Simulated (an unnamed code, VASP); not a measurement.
## Os: VASP beside the unnamed code

```
CELL_PARAMETERS angstrom
2.53907 0.00000 0.00000
0.00000 2.53907 0.00000
0.00000 0.00000 2.53907
ATOMIC_POSITIONS crystal
Os 0.00000 0.00000 0.00000
```

Alike in both runs: functional r2SCAN; k mesh 22 × 22 × 22; occupations gaussian, width 0.1 eV; no spin polarisation.

The unnamed code relaxed the structure, and its values are those at the end. VASP's run is a single point on that final structure, the one shown.

|  | VASP | unnamed code |
| --- | --- | --- |
| version | VASP 6.6.1 | unnamed code |
| potentials or method | VASP PAW PBE potentials, release 64 (Os) | scalar-relativistic, plane waves, PAW |
| plane-wave cutoff (eV) | 520 | 500 |
| valence electrons in the cell | 8 | 16 |

VASP gave:

| Property | Result |
| --- | --- |
| gap on the k mesh at the Fermi level (eV) | none |
| pressure (GPa) | 0.5 |

Which values does the unnamed code return?

gap on the k mesh at the Fermi level (eV): none; pressure (GPa): 0.0.

VASP's potentials were made for PBE, not for r2SCAN. A gap of «none» marks a metal or a gap that the smearing closes. The functional is the same, so the differences come from potentials, cutoffs and numerics. VASP's potentials hold 8 valence electrons a cell and the unnamed code's 16, so a difference there can come from the potentials and not from the codes.

Neither program's run includes spin-orbit coupling.
